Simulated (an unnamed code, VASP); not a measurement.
## HfN: VASP beside the unnamed code

INCAR

```
  PREC = Accurate
  ENCUT = 520
  EDIFF = 1E-6
  ISMEAR = 0
  SIGMA = 0.15
  LREAL = F
  LASPH = T
  NELM = 60
  ALGO = Normal
  ISIF = 2
  LWAVE = F
  LCHARG = F
  GGA = PS
  NBANDS = 14
```

KPOINTS

```
regular mesh
0
Gamma
  22 22 22
```

POSCAR

```
HfN
1.0
    0.0000000000      2.6160491460      2.4335340893
    2.2510190326      0.0000000000      2.4335340893
    2.2510190326      2.6160491460      0.0000000000
Hf N
1 1
Direct
    0.0000000000      0.0000000000      0.0000000000
    0.7500000000      0.7500000000      0.7500000000
```

Input for the unnamed code:

```yaml
crystal:
  lattice:
    - [0.0, 2.616049146, 2.4335340893]
    - [2.2510190326, 0.0, 2.4335340893]
    - [2.2510190326, 2.616049146, 0.0]
  atoms:
    - { symbol: Hf, position: [0.0, 0.0, 0.0] }
    - { symbol: "N", position: [0.75, 0.75, 0.75] }
basis:
  ecutwfc: 420
kpoints:
  mp_grid: { grid: [22, 22, 22] }
hamiltonian:
  xc: pbesol
scf:
  occupations: { method: gaussian, width: 0.15 }
output:
  forces: true
  stress: true
  eigenvalues: true
```

Change from the starting cell: strain -0.0750 x Voigt [1, -1, 0, 0, 0, 0], atoms carried along.

Alike in both runs: task single point; functional PBEsol; k mesh 22 × 22 × 22; occupations gaussian, width 0.15 eV; no spin polarisation.

|  | VASP | unnamed code |
| --- | --- | --- |
| version | VASP 6.6.1 | unnamed code |
| potentials or method | VASP PAW PBE potentials, release 64 (Hf_pv, N) | scalar-relativistic, plane waves, PAW |
| plane-wave cutoff (eV) | 520 | 420 |
| valence electrons in the cell | 15 | 31 |

|  | VASP | unnamed code | unnamed code less VASP |
| --- | --- | --- | --- |
| gap on the k mesh at the Fermi level (eV) | none | none | - |
| pressure (GPa) | -0.8 | 0.1 | +0.89 |
| traceless stress, the component that is largest in VASP (GPa) | -11.66 | -11.63 | +0.035 |

VASP's potentials were made for PBE, not for PBEsol. A gap of «none» marks a metal or a gap that the smearing closes. VASP's potentials hold 15 valence electrons a cell and the unnamed code's 31, so a difference there can come from the potentials and not from the codes.

Spin-orbit coupling is off throughout.

Cost of the runs:

|  | VASP | unnamed code |
| --- | --- | --- |
| wall time | not given | 144 s |
| run on | 1 core | 1 thread |
| processor | AMD EPYC 9R45 (Zen 5) | Intel Xeon at 2.5 GHz (Skylake/Cascade Lake) |
| launch command | `mpirun -np 1 vasp_std > vasp.out` | `dft run input.yaml --threads 1 --pin off --max-ram 2560MiB --backend cpu --events-out ev --progress --plain --runs-dir out` |

Each run was timed once on a host shared with other jobs, which can slow it. A time includes anything else that the run computed. The unnamed code was a development build. These times show the scale of the cost.
